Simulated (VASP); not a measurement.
Ti16Si32B (a cell with a defect): single point with PBE

System: Ti16Si32B (a cell with a defect).

```
Ti Si B
1.0
     4.80813    8.27218    0.00000
     4.80813   -8.27218    0.00000
    -4.80813    0.00000   -8.55598
Ti Si B
16 32 1
Direct
  0.25361 0.25151 0.99985
  0.37832 0.12857 0.25240
  0.24900 0.25842 0.50118
  0.37436 0.12642 0.75112
  0.25190 0.75050 0.00503
  0.38597 0.61749 0.24388
  0.24159 0.75687 0.50343
  0.37325 0.62723 0.74801
  0.75374 0.25167 0.00195
  0.87790 0.13251 0.25007
  0.74833 0.25445 0.50161
  0.87541 0.12855 0.75082
  0.75526 0.75233 0.99924
  0.87562 0.62887 0.25170
  0.74783 0.75376 0.49829
  0.87322 0.62653 0.75093
  0.42415 0.08537 0.00272
  0.08616 0.41824 0.00041
  0.04448 0.46116 0.25256
  0.20940 0.29600 0.24834
  0.42325 0.09695 0.50762
  0.07832 0.42355 0.50161
  0.04210 0.46069 0.75138
  0.20566 0.29356 0.74939
  0.42448 0.58282 0.99407
  0.08548 0.92054 0.99941
  0.04328 0.97147 0.25388
  0.16594 0.80719 0.23424
  0.41321 0.58572 0.49933
  0.07944 0.92802 0.50128
  0.04031 0.95753 0.74871
  0.20571 0.79808 0.75750
  0.92145 0.08249 0.99891
  0.58635 0.41978 0.00049
  0.54979 0.45609 0.25017
  0.71177 0.30020 0.25235
  0.92030 0.09133 0.50027
  0.57805 0.42589 0.50076
  0.54156 0.45880 0.74986
  0.70669 0.29238 0.75124
  0.91538 0.57310 0.99566
  0.58747 0.91859 0.99634
  0.55233 0.96871 0.24571
  0.71363 0.80002 0.24918
  0.91190 0.58676 0.50160
  0.60126 0.92284 0.50663
  0.54255 0.96154 0.75046
  0.70516 0.79337 0.74918
  0.36427 0.81783 0.35212
```

```yaml
Program: VASP 6.6.1
Task: single point
Functional: PBE
Potentials_or_basis: VASP PAW PBE potentials, release 64 (Ti_sv, Si, B)
Cutoff: 520 eV
k_mesh: 2 × 2 × 2
Occupations: methfessel-paxton, width 0.1 eV
Spin: no spin polarisation
Dipole_correction: no
Further_INCAR_settings: LREAL = Auto; ALGO = Normal; EDIFF = 1e-06; NBANDS = 192
```

| Item | Value |
| --- | --- |
| Pressure | 1.9 GPa |
| Largest force | 1.605 eV/Å |
| Band gap on the k mesh | zero (an odd number of electrons rules out a gap without spin polarisation) |

Forces in eV/Å, atoms in the order of the input:
```
Ti  -0.009 -0.053 -0.042
Ti  -0.031 -0.002  0.027
Ti  -0.057  0.112 -0.008
Ti  -0.019  0.028  0.045
Ti  -0.062 -0.050 -0.039
Ti  -0.300 -0.093 -0.258
Ti   0.178  0.299  0.279
Ti  -0.001  0.050 -0.043
Ti  -0.044 -0.044  0.029
Ti  -0.068 -0.034 -0.020
Ti   0.027  0.067 -0.004
Ti   0.066  0.010 -0.099
Ti  -0.044 -0.056 -0.024
Ti  -0.079 -0.011  0.019
Ti  -0.036  0.087 -0.020
Ti   0.021  0.033  0.049
Si  -0.008 -0.044  0.041
Si  -0.029 -0.099 -0.091
Si  -0.055  0.068  0.053
Si  -0.102 -0.039 -0.039
Si  -0.033  0.160  0.053
Si   0.039  0.117  0.024
Si   0.036 -0.001 -0.012
Si   0.043  0.008 -0.041
Si  -0.087 -0.116 -0.151
Si  -0.018 -0.065  0.038
Si  -0.037 -0.082  0.008
Si  -0.267 -0.450  0.260
Si  -0.117  0.401 -0.108
Si  -0.013  0.093  0.007
Si   0.040  0.031 -0.011
Si   0.075  0.036  0.144
Si  -0.034 -0.062 -0.028
Si  -0.035 -0.056  0.029
Si  -0.034 -0.034  0.029
Si  -0.003 -0.006 -0.006
Si  -0.021  0.061 -0.028
Si   0.000  0.092  0.034
Si   0.010  0.059 -0.010
Si  -0.037  0.022  0.060
Si  -0.090 -0.040  0.124
Si  -0.044 -0.046  0.002
Si  -0.036 -0.007 -0.049
Si  -0.129 -0.041 -0.004
Si   0.081  0.107  0.003
Si  -0.091  0.222 -0.297
Si  -0.026  0.024 -0.004
Si   0.031  0.024 -0.041
B    1.449 -0.680  0.120
```

Stress tensor (GPa, compression positive):
```
 1.74  0.28 -0.23
 0.28  3.10 -0.34
-0.23 -0.34  0.74
```

Levels at points of the mesh, in eV from the Fermi level:
| k point | band 157 | band 158 | band 159 | band 160 | band 161 | band 162 | band 163 | band 164 | band 165 | band 166 |
| --- | --- | --- | --- | --- | --- | --- | --- | --- | --- | --- |
| (0.00, 0.00, 0.00) | -0.23 | -0.22 | -0.16 | -0.13 | -0.08 | 0.16 | 0.39 | 0.46 | 0.57 | 0.66 |
| (0.50, 0.00, 0.00) | -0.70 | -0.66 | -0.52 | -0.47 | -0.14 | 0.01 | 0.08 | 0.11 | 0.22 | 0.39 |
| (0.00, 0.50, 0.50) | -0.73 | -0.66 | -0.54 | -0.42 | -0.26 | 0.07 | 0.11 | 0.14 | 0.15 | 0.42 |
| (0.00, 0.50, 0.00) | -0.75 | -0.67 | -0.52 | -0.46 | -0.06 | 0.05 | 0.07 | 0.09 | 0.23 | 0.42 |
| (0.50, 0.00, 0.50) | -0.67 | -0.67 | -0.49 | -0.47 | -0.10 | 0.00 | 0.06 | 0.12 | 0.16 | 0.39 |
| (0.50, 0.50, 0.00) | -0.70 | -0.67 | -0.38 | -0.37 | -0.33 | -0.26 | 0.29 | 0.41 | 0.46 | 0.51 |
| (0.00, 0.00, 0.50) | -0.85 | -0.79 | -0.52 | -0.28 | -0.27 | -0.19 | 0.14 | 0.40 | 0.46 | 0.49 |
| (0.50, 0.50, 0.50) | -0.58 | -0.57 | -0.38 | -0.31 | -0.23 | -0.11 | 0.13 | 0.18 | 0.25 | 0.33 |

It took 5.3 min on 1 × NVIDIA H100 80GB with 1 thread of AMD EPYC 7R13 Processor (Zen 3) (shared host), peak memory 2 GiB.

Caveat: the k points lie up to 0.42 Å⁻¹ apart, too coarse for converged energies and pressures of a metal; an odd number of electrons without spin polarisation forces a metal; a magnetic or distorted state may lie lower.
